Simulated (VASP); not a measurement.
# PrHRh3 (P4/mmm) in VASP: a series of runs

The runs below take PrHRh3 through relaxation of cell and atoms, single point, with PBE.

Program: VASP 6.6.1. These are calculated values, not measurements. Logs are shortened: lines on timing, memory, paths and dates and some standing lists are left out, and cuts for length are marked.

### Step 1. The cell of the first run

The structure is tetragonal, space group P4/mmm (No. 123). The conventional cell has a = 4.528 Å, b = 4.528 Å, c = 4.584 Å, α = 90.00°, β = 90.00°, γ = 90.00°. Within 3.0 Å of Pr (site symmetry 4/mmm) lie 6 Rh at 2.26 to 2.29 Å. H (site symmetry 4/mmm) has 4 Rh at 2.26 Å within 3.0 Å. Within 3.0 Å of Rh (site symmetry mmm) lie 2 Pr at 2.26 Å and 2 H at 2.26 Å. Rh (site symmetry 4/mmm) has 2 Pr at 2.29 Å within 3.0 Å.

The cell was generated, and may not be a known phase.

### Step 2. Relaxation of cell and atoms, PBE

INCAR

```
PREC     = Accurate       # precision mode
ENCUT    = 500            # plane-wave cutoff, eV
EDIFF    = 1E-7           # SCF threshold, eV
ISMEAR   = 0              # smearing method
SIGMA    = 0.2            # smearing width, eV
LREAL    = False          # projectors in reciprocal space
LASPH    = True           # aspherical terms in the spheres
NELM     = 200            # most SCF steps
ALGO     = Normal         # electronic algorithm
ISIF     = 3              # what is computed and relaxed
LWAVE    = False          # write WAVECAR
LCHARG   = False          # write CHGCAR
GGA      = PE             # functional
IBRION   = 2              # ionic algorithm
NSW      = 36             # ionic steps
EDIFFG   = -0.08          # ionic threshold
GGA_COMPAT= False        
NELMIN   = 4            
LMAXMIX  = 6              # l up to which the mixer works
```

KPOINTS

```
Automatic mesh
0
Gamma
  4 4 4
```

POSCAR

```
PrHRh3
1.0
    4.5276244500      0.0000000000      0.0000000000
    0.0000000000      4.5276244500      0.0000000000
    0.0000000000      0.0000000000      4.5843586100
Pr H Rh
1 1 3
Direct
    0.0000000000      0.0000000000      0.5000000000
    0.5000000000      0.5000000000      0.5000000000
    0.5000000000      0.0000000000      0.5000000000
    0.0000000000      0.5000000000      0.5000000000
    0.0000000000      0.0000000000      0.0000000000
```

Potentials or basis: VASP PAW PBE potentials, release 64 (Pr_3, H, Rh_pv), 4f in core.

The run is started by

```sh
> cat potpaw_PBE.64/Pr_3/POTCAR potpaw_PBE.64/H/POTCAR potpaw_PBE.64/Rh_pv/POTCAR > POTCAR
> mpirun -np 1 vasp_std > vasp.out
```

OUTCAR:

```text
PREC = Accurate
   ENCUT = 500
   EDIFF = 1E-7
   ISMEAR = 0
   LREAL = False
   LASPH = True
   NELM = 200
   ISIF = 3
   GGA = PE
   IBRION = 2
   NSW = 36
   EDIFFG = -0.08
   NELMIN = 4

 ion  position               nearest neighbor table
   1  0.000  0.000  0.500-   3 2.26   4 2.26   4 2.26   3 2.26   5 2.29   5 2.29
   2  0.500  0.500  0.500-
   3  0.500  0.000  0.500-   1 2.26   1 2.26   4 3.20   4 3.20   4 3.20   4 3.20   5 3.22   5 3.22
                             5 3.22   5 3.22
   4  0.000  0.500  0.500-   1 2.26   1 2.26   3 3.20   3 3.20   3 3.20   3 3.20   5 3.22   5 3.22
                             5 3.22   5 3.22
   5  0.000  0.000  0.000-   1 2.29   1 2.29   4 3.22   3 3.22   3 3.22   4 3.22   4 3.22   4 3.22
                             3 3.22   3 3.22

  LATTYP: Found a simple tetragonal cell.
 ALAT       =     4.5276244500
 C/A-ratio  =     1.0125306683

  Lattice vectors:

 A1 = (   4.5276244500,   0.0000000000,   0.0000000000)
 A2 = (   0.0000000000,   4.5276244500,   0.0000000000)
 A3 = (   0.0000000000,   0.0000000000,   4.5843586100)

Analysis of symmetry for initial positions (statically):
=====================================================================
 Subroutine PRICEL returns:
 Original cell was already a primitive cell.

 Routine SETGRP: Setting up the symmetry group for a
 simple tetragonal supercell.

 Subroutine GETGRP returns: Found 16 space group operations
 (whereof 16 operations were pure point group operations)
 out of a pool of 16 trial point group operations.

The static configuration has the point symmetry D_4h.

Analysis of symmetry for dynamics (positions and initial velocities):
=====================================================================
 Subroutine PRICEL returns:
 Original cell was already a primitive cell.

 Routine SETGRP: Setting up the symmetry group for a
 simple tetragonal supercell.

 Subroutine GETGRP returns: Found 16 space group operations
 (whereof 16 operations were pure point group operations)
 out of a pool of 16 trial point group operations.

The dynamic configuration has the point symmetry D_4h.

 Subroutine INISYM returns: Found 16 space group operations
 (whereof 16 operations are pure point group operations),
 and found     1 'primitive' translations

----------------------------------------------------------------------------------------

                                     Primitive cell

  volume of cell :      93.9765

  direct lattice vectors                    reciprocal lattice vectors
     4.527624450  0.000000000  0.000000000     0.220866375  0.000000000  0.000000000
     0.000000000  4.527624450  0.000000000     0.000000000  0.220866375  0.000000000
     0.000000000  0.000000000  4.584358610     0.000000000  0.000000000  0.218133023

  length of vectors
     4.527624450  4.527624450  4.584358610     0.220866375  0.220866375  0.218133023

  position of ions in fractional coordinates (direct lattice)
[... 69 lines left out ...]
   PREC   = accura    normal or accurate (medium, high low for compatibility)
   ISTART =      0    job   : 0-new  1-cont  2-samecut
   ICHARG =      2    charge: 1-file 2-atom 10-const
   ISPIN  =      1    spin polarized calculation?
   LNONCOLLINEAR =      F non collinear calculations
   LSORBIT =      F    spin-orbit coupling
   LASPH  =      T    aspherical Exc in radial PAW
   ENCUT  =  500.0 eV  36.75 Ry    6.06 a.u.   8.25  8.25  8.36*2*pi/ulx,y,z
   NELM   =    200;   NELMIN=  4; NELMDL= -5     # of ELM steps
   EDIFF  = 0.1E-06   stopping-criterion for ELM
   LREAL  =      F    real-space projection
   EDIFFG = -.8E-01   stopping-criterion for IOM
   NSW    =     36    number of steps for IOM
   IBRION =      2    ionic relax: 0-MD 1-quasi-New 2-CG
   NFREE  =      1    steps in history (QN), initial steepest desc. (CG)
   ISIF   =      3    stress and relaxation
   ISYM   =      2    0-nonsym 1-usesym 2-fastsym
   POTIM  = 0.5000    time-step for ionic-motion
   TEBEG  =    0.0;   TEEND  =   0.0 temperature during run
   PSTRESS=    0.0 pullay stress
   NELECT =      57.0000    total number of electrons
   NUPDOWN=      -1.0000    fix difference up-down
   EMIN   =  10.00;   EMAX   =-10.00  energy-range for DOS
   EFERMI =   0.00;   METHOD = LEGACY
   ISMEAR =     0;   SIGMA  =   0.20  broadening in eV -4-tet -1-fermi 0-gaus
   EFERMI_NEDOS =   21; number of points for ismear=-14 and -15
   IALGO  =     38    algorithm
   IMIX   =      4    mixing-type and parameters
     AMIX     =   0.40;   BMIX     =  1.00
     AMIX_MAG =   1.60;   BMIX_MAG =  1.00
  volume/ion in A,a.u.               =      18.80       126.84
  Fermi-wavevector in a.u.,A,eV,Ry     =   1.385777  2.618739 26.128324  1.920378
  Thomas-Fermi vector in A             =   2.510155
   LORBIT       =      0    0 simple, 1 ext, 2 COOP (PROOUT), +10 PAW based schemes
   GGA     = PE    functional components
   LHFCALC =     F    Hartree Fock is set to
   AEXX    =    0.0000 exact exchange contribution
   IVDW    =     0    specifies the selected vdW correction
   LEPSILON=     F    determine dielectric tensor
   LRPA    =     F    only Hartree local field effects (RPA)
 conjugate gradient relaxation of ions
 non-spin polarized calculation
 Gauss-broadening in eV      SIGMA  =   0.20
  energy-cutoff  :      500.00
  volume of cell :       93.98
 maximum number of plane-waves:      2405
 NGX is ok and might be reduce to    36

--------------------------------------- Ionic step        1  -------------------------------------------

 number of electron      56.9999991 magnetization

 Free energy of the ion-electron system (eV)
  ---------------------------------------------------
  ext. energy  EPLUGINS =         0.00000000
  ---------------------------------------------------
  free energy    TOTEN  =       -19.21683396 eV

  energy without entropy =      -19.14523984  energy(sigma->0) =      -19.18103690

 E-fermi :   4.8397     XC(G=0): -10.4897

 val. band max:        4.8035147488   @ k =   0.5000   0.2500   0.5000
 cond. band min:       4.8475170829   @ k =   0.2500   0.2500   0.2500
 fundamental gap:      0.0440023341
 Fermi energy:         4.8397479229

 k-point     1 :       0.0000    0.0000    0.0000
  band No.  band energies     occupation
      1     -41.8226      2.00000
      2     -41.8226      2.00000
      3     -41.3711      2.00000
      4     -40.7429      2.00000
      5     -40.7429      2.00000
      6     -40.5337      2.00000
[... 771 lines left out ...]
--------------------------------------- Ionic step        4  -------------------------------------------

 number of electron      56.9999988 magnetization

 Free energy of the ion-electron system (eV)
  ---------------------------------------------------
  ext. energy  EPLUGINS =         0.00000000
  ---------------------------------------------------
  free energy    TOTEN  =       -22.03469822 eV

  energy without entropy =      -21.85426444  energy(sigma->0) =      -21.94448133

 E-fermi :   2.1322     XC(G=0):  -8.9735

 val. band max:        2.1250178051   @ k =   0.5000   0.5000   0.5000
 cond. band min:       2.2075421656   @ k =   0.5000   0.2500   0.2500
 fundamental gap:      0.0825243605
 Fermi energy:         2.1322056527

 k-point     1 :       0.0000    0.0000    0.0000
  band No.  band energies     occupation
      1     -43.3588      2.00000
      2     -43.3588      2.00000
      3     -43.0349      2.00000
      4     -42.8956      2.00000
      5     -42.8956      2.00000
      6     -42.6667      2.00000
[... 687 lines left out ...]
  FREE ENERGIE OF THE ION-ELECTRON SYSTEM (eV)
  ---------------------------------------------------
  free  energy   TOTEN  =       -22.0346982202 eV

  energy  without entropy=      -21.8542644392  energy(sigma->0) =      -21.94448133

 reached required accuracy - stopping structural energy minimisation
```

OSZICAR:

```text
N       E                     dE             d eps       ncg     rms          rms(c)
DAV:   1     0.635424589806E+03    0.63542E+03   -0.33784E+04  1368   0.165E+03
DAV:   2     0.493926127726E+01   -0.63049E+03   -0.61976E+03  1364   0.501E+02
DAV:   3    -0.199398391267E+02   -0.24879E+02   -0.24243E+02  1812   0.955E+01
[... 62 lines left out ...]
DAV:   9    -0.220346948177E+02   -0.18149E-04   -0.76775E-05  1372   0.530E-02    0.971E-03
DAV:  10    -0.220346967397E+02   -0.19220E-05   -0.64442E-06  1538   0.131E-02    0.676E-03
DAV:  11    -0.220346979828E+02   -0.12430E-05   -0.34792E-06  1198   0.943E-03    0.488E-03
DAV:  12    -0.220346981895E+02   -0.20671E-06   -0.10842E-06  1170   0.476E-03    0.183E-03
DAV:  13    -0.220346982202E+02   -0.30693E-07   -0.11425E-07  1048   0.166E-03
   4 F= -.22034698E+02 E0= -.21944481E+02  d E =-.232251E-01
```

Wall time 1.9 min (1 thread of Intel Xeon 6975P-C (Granite Rapids), shared host); peak memory 0.24 GiB.

What came out:

```
Free energy                           : -22.0347 eV
Relaxed volume                        : 25.74 Å³/atom
Relaxed cell                          : a = 5.021 Å, b = 5.021 Å, c = 5.105 Å, α = 90.00°, β = 90.00°, γ = 90.00°
Space group after relaxing (to 0.1 Å) : P4/mmm (No. 123)
Energy gained by relaxing             : 563.6 meV/atom
Ionic steps                           : 4
Pressure after relaxing               : 0.0 GPa
Band gap on the k mesh                : zero (an odd number of electrons rules out a gap without spin polarisation)
```

Step by step:
| step | energy change (eV) | largest force (eV/Å) | pressure (GPa) | volume (Å³) |
| --- | --- | --- | --- | --- |
| 1 | 0.0000 | 0.0000 | 35.51 | 93.98 |
| 2 | -1.8711 | 0.0000 | -6.54 | 162.73 |
| 3 | -2.7946 | 0.0000 | 0.13 | 128.08 |
| 4 | -2.8179 | 0.0000 | -0.01 | 128.69 |

Final structure:
```
Pr H Rh
1.0
     5.02069    0.00000    0.00000
     0.00000    5.02069    0.00000
     0.00000    0.00000    5.10540
Pr H Rh
1 1 3
Direct
  0.00000 0.00000 0.50000
  0.50000 0.50000 0.50000
  0.50000 0.00000 0.50000
  0.00000 0.50000 0.50000
  0.00000 0.00000 0.00000
```

Caveat: the volume moved by over 15 % at a fixed basis, so the end points are rough; spin-orbit coupling is left out, which moves the levels of the heavy elements; the 4f electrons are frozen in the core, so they carry no moment and show no levels. Spin polarisation is off, so any magnetic state and its effect on volume and gap are missing.

### Step 3. Single point, PBE

This run uses another cell than the first one, of 15.21 Å³/atom.

INCAR

```
PREC = Accurate
ENCUT = 500
EDIFF = 1E-6
ISMEAR = 0
SIGMA = 0.1
LREAL = False
LASPH = True
NELM = 200
ALGO = Normal
ISIF = 2
LWAVE = False
LCHARG = False
GGA = PE
NBANDS = 36
GGA_COMPAT = False
LMAXMIX = 6
```

KPOINTS

```
regular mesh
0
Gamma
  10 10 6
```

POSCAR

```
PrHRh3
1.0
    3.5193916294      0.0000000000      0.0000000000
    0.0000000000      3.5193916294      0.0000000000
    0.0000000000      0.0000000000      6.1406615753
Pr H Rh
1 1 3
Direct
    0.5000000000      0.5000000000      0.5000000000
    0.0000000000      0.0000000000      0.5000000000
    0.5000000000      0.5000000000      0.0000000000
    0.0000000000      0.0000000000      0.7970974105
    0.0000000000      0.0000000000      0.2029025895
```

Potentials or basis: VASP PAW PBE potentials, release 64 (Pr_3, H, Rh_pv), 4f in core.

The run is started by

```sh
> cat potpaw_PBE.64/Pr_3/POTCAR potpaw_PBE.64/H/POTCAR potpaw_PBE.64/Rh_pv/POTCAR > POTCAR
> mpirun -np 1 vasp_std > vasp.out
```

It took 87 s on 1 thread of Intel Xeon 6975P-C (Granite Rapids), shared host; peak memory 0.32 GiB.

The run converged. Its results:

* Free energy: -30.8445 eV
* Pressure: 0.1 GPa
* Band gap on the k mesh: zero (an odd number of electrons rules out a gap without spin polarisation)

Levels at points of the mesh, in eV from the Fermi level:
```tsv
k point	band 27	band 28	band 29	band 30	band 31	band 32
(0.00, 0.00, 0.00)	-0.95	-0.94	-0.85	0.65	1.29	1.45
(0.50, 0.00, 0.00)	-0.58	-0.12	0.21	0.39	0.67	0.97
(0.50, 0.50, 0.00)	-0.45	-0.39	-0.22	1.63	1.63	3.42
(0.00, 0.00, 0.50)	-0.66	-0.66	-0.13	0.78	1.02	2.81
(0.50, 0.00, 0.50)	-0.16	0.03	0.70	0.78	1.02	1.53
(0.50, 0.50, 0.50)	-0.59	-0.59	-0.45	-0.41	0.33	4.05
```

Caveat: spin-orbit coupling is left out, which moves the levels of the heavy elements; the 4f electrons are frozen in the core, so they carry no moment and show no levels.

### Step 4. Single point, PBE

This run uses another cell than the first one, of 15.21 Å³/atom.

INCAR

```
SYSTEM = PrHRh3
PREC = Accurate
ENCUT = 500
EDIFF = 1E-6
ISMEAR = 0
SIGMA = 0.1
LREAL = .FALSE.
LASPH = .TRUE.
NELM = 200
ALGO = Normal
ISIF = 2
LWAVE = .FALSE.
LCHARG = .FALSE.
GGA = PE
NBANDS = 36
GGA_COMPAT = .FALSE.
LMAXMIX = 6
```

KPOINTS

```
regular mesh
0
G
  10 10 6
  0 0 0
```

POSCAR is that of step 3.

Potentials or basis: VASP PAW PBE potentials, release 64 (Pr_3, H, Rh_pv), 4f in core.

The run is started by

```sh
> cat potpaw_PBE.64/Pr_3/POTCAR potpaw_PBE.64/H/POTCAR potpaw_PBE.64/Rh_pv/POTCAR > POTCAR
> mpirun -np 1 vasp_std > vasp.out
```

OUTCAR:

```text
SYSTEM = PrHRh3
   PREC = Accurate
   ENCUT = 500
   EDIFF = 1E-6
   ISMEAR = 0
   LREAL = .FALSE.
   LASPH = .TRUE.
   NELM = 200
   ISIF = 2
   GGA = PE

 ion  position               nearest neighbor table
   1  0.500  0.500  0.500-   3 3.07   3 3.07   5 3.09   4 3.09   4 3.09   5 3.09   4 3.09   5 3.09
                             4 3.09   5 3.09
   2  0.000  0.000  0.500-   4 1.82   5 1.82
   3  0.500  0.500  0.000-   4 2.78   5 2.78   4 2.78   5 2.78   4 2.78   5 2.78   4 2.78   5 2.78
                             1 3.07   1 3.07
   4  0.000  0.000  0.797-   2 1.82   5 2.49   3 2.78   3 2.78   3 2.78   3 2.78   1 3.09   1 3.09
                             1 3.09   1 3.09
   5  0.000  0.000  0.203-   2 1.82   4 2.49   3 2.78   3 2.78   3 2.78   3 2.78   1 3.09   1 3.09
                             1 3.09   1 3.09

  LATTYP: Found a simple tetragonal cell.
 ALAT       =     3.5193916294
 C/A-ratio  =     1.7448076889

  Lattice vectors:

 A1 = (   3.5193916294,   0.0000000000,   0.0000000000)
 A2 = (   0.0000000000,   3.5193916294,   0.0000000000)
 A3 = (   0.0000000000,   0.0000000000,   6.1406615753)

Analysis of symmetry for initial positions (statically):
[... 175 lines left out ...]
  ---------------------------------------------------
  free energy    TOTEN  =       -30.84452946 eV

  energy without entropy =      -30.81817459  energy(sigma->0) =      -30.83135202

 E-fermi :   7.7696     XC(G=0): -12.2966

 val. band max:        7.7503863149   @ k =   0.4000   0.0000   0.5000
 cond. band min:       7.7711041870   @ k =   0.5000   0.1000   0.0000
 fundamental gap:      0.0207178721
 Fermi energy:         7.7695594875

 k-point     1 :       0.0000    0.0000    0.0000
  band No.  band energies     occupation
      1     -38.5103      2.00000
      2     -38.1476      2.00000
      3     -38.1476      2.00000
      4     -38.1414      2.00000
      5     -38.0493      2.00000
      6     -37.9832      2.00000
[... 925 lines left out ...]
     35      12.6897      0.00000
     36      12.8576      0.00000

 [... further k-points ...]
[... 5 lines left out ...]
  --------------------------------------------------------------------------------------
  -------------------------------------------------------------------------------------
  Total        0.0611962      0.0611962      0.0459988      0.0000000     -0.0000000      0.0000000
  in kB        1.2890951      1.2890951      0.9689623      0.0000000     -0.0000000      0.0000000
  external PRESSURE =       1.1823841 kB  Pullay stress =       0.0000000 kB

 VOLUME and BASIS-vectors are now :
 -----------------------------------------------------------------------------
  energy-cutoff  :      500.00
  volume of cell :       76.06
      direct lattice vectors                 reciprocal lattice vectors
     3.519391629  0.000000000  0.000000000     0.284140018  0.000000000  0.000000000
     0.000000000  3.519391629  0.000000000     0.000000000  0.284140018  0.000000000
     0.000000000  0.000000000  6.140661575     0.000000000  0.000000000  0.162848903

 POSITION                                       TOTAL-FORCE (eV/Angst)
 -----------------------------------------------------------------------------------
      1.75970      1.75970      3.07033        -0.000000     -0.000000      0.000000
      0.00000      0.00000      3.07033        -0.000000     -0.000000      0.000000
      1.75970      1.75970      0.00000        -0.000000     -0.000000      0.000000
      0.00000      0.00000      4.89471        -0.000000      0.000000      0.001795
      0.00000      0.00000      1.24596         0.000000      0.000000     -0.001795
 -----------------------------------------------------------------------------------
    total drift:                               -0.000000      0.000000     -0.000000

  FREE ENERGIE OF THE ION-ELECTRON SYSTEM (eV)
  ---------------------------------------------------
  free  energy   TOTEN  =       -30.8445294569 eV

  energy  without entropy=      -30.8181745862  energy(sigma->0) =      -30.83135202
```

OSZICAR:

```text
N       E                     dE             d eps       ncg     rms          rms(c)
DAV:   1     0.634626481595E+03    0.63463E+03   -0.33147E+04  6080   0.163E+03
DAV:   2    -0.670794004767E+01   -0.64133E+03   -0.62780E+03  6448   0.506E+02
DAV:   3    -0.323950900570E+02   -0.25687E+02   -0.24997E+02  8604   0.974E+01
DAV:   4    -0.331157291416E+02   -0.72064E+00   -0.71486E+00  7644   0.123E+01
DAV:   5    -0.331303885040E+02   -0.14659E-01   -0.14656E-01  7784   0.168E+00    0.158E+01
DAV:   6    -0.332361238750E+02   -0.10574E+00   -0.32724E+01  6744   0.322E+01    0.120E+01
DAV:   7    -0.311986340932E+02    0.20375E+01   -0.69893E+00  6576   0.221E+01    0.589E+00
DAV:   8    -0.309974688595E+02    0.20117E+00   -0.26414E+00  7000   0.113E+01    0.414E+00
DAV:   9    -0.308649647742E+02    0.13250E+00   -0.74701E-01  7444   0.680E+00    0.142E+00
DAV:  10    -0.308444573608E+02    0.20507E-01   -0.10066E-01  6848   0.237E+00    0.340E-01
DAV:  11    -0.308444486502E+02    0.87106E-05   -0.48396E-03  6836   0.584E-01    0.118E-01
DAV:  12    -0.308445352594E+02   -0.86609E-04   -0.53391E-04  7784   0.187E-01    0.337E-02
DAV:  13    -0.308445298675E+02    0.53919E-05   -0.41006E-05  7300   0.556E-02    0.536E-03
DAV:  14    -0.308445294569E+02    0.41057E-06   -0.21319E-06  5116   0.918E-03
   1 F= -.30844529E+02 E0= -.30831352E+02  d E =-.263549E-01
```

stdout:

```text
POSCAR found type information on POSCAR PrH Rh
 POSCAR found :  3 types and       5 ions
 scaLAPACK will be used
 LDA part: xc-table for (Slater+PW92), standard interpolation
 POSCAR, INCAR and KPOINTS ok, starting setup
 FFT: planning ... GRIDC
 FFT: planning ... GRID_SOFT
 FFT: planning ... GRID
 WAVECAR not read
 entering main loop
```

Run time: 1.7 min. Hardware: 1 thread of Intel Xeon 6975P-C (Granite Rapids), shared host; peak memory 0.32 GiB.

What came out:

| Property | Result |
| --- | --- |
| Free energy | -30.8445 eV |
| Pressure | 0.1 GPa |
| Band gap on the k mesh | zero (an odd number of electrons rules out a gap without spin polarisation) |

Caveat: spin-orbit coupling is left out, which moves the levels of the heavy elements; the 4f electrons are frozen in the core, so they carry no moment and show no levels.

The gap in the log of VASP goes by the Fermi energy; the results here count the filled bands.